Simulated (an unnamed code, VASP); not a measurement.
## One calculation of Zr3PdSe4, two programs

```xyz
8
Lattice="7.1628 0.0000 0.0000 -3.5814 6.2032 0.0000 0.0000 0.0000 3.6517" Properties=species:S:1:pos:R:3 pbc="T T T"
Zr   -1.6867    3.1616    0.0000
Zr    0.0000    6.0832    0.0000
Zr    1.6867    3.1616    0.0000
Pd    0.0000    0.0000    0.0000
Se   -1.7953    5.1720    1.8258
Se    0.0000    2.0624    1.8258
Se    3.5814    2.0677    1.8258
Se    1.7953    5.1720    1.8258
```

Alike in both runs: functional PBE; k mesh 6 × 6 × 8; occupations gaussian, width 0.1 eV; no spin polarisation.

The unnamed code relaxed the structure, and its values are those at the end. VASP's run is a single point on that final structure, the one shown.

```csv
,VASP,unnamed code
version,VASP 6.6.1,unnamed code
potentials or method,"VASP PAW PBE potentials, release 64 (Zr_sv, Pd, Se)","scalar-relativistic, plane waves, PAW"
plane-wave cutoff (eV),520,420
valence electrons in the cell,70,118
```

VASP gave:

| Item | Value |
| --- | --- |
| gap on the k mesh at the Fermi level (eV) | none |
| pressure (GPa) | 0.1 |
| rms of the force components (eV/Å) | 0.005 |

Task: What did the unnamed code give for the same quantities?

Result: gap on the k mesh at the Fermi level (eV): none; pressure (GPa): 0.0; rms of the force components (eV/Å): 0.000.

A gap of «none» marks a metal or a gap that the smearing closes. VASP's potentials hold 70 valence electrons a cell and the unnamed code's 118, so a difference there can come from the potentials and not from the codes.

How long it took:

- unnamed code: 67 s of wall time on 3 threads of an Arm Neoverse V2, started by `dft run input.yaml --threads 3 --pin off --max-ram 7680MiB --backend cpu --events-out ev --progress --plain --runs-dir out`.

Each time is that of a single run on a host shared with other jobs, which can slow it. The unnamed code's time covers its whole relaxation, of 4 steps. The unnamed code was a development build. These times show the scale of the cost.
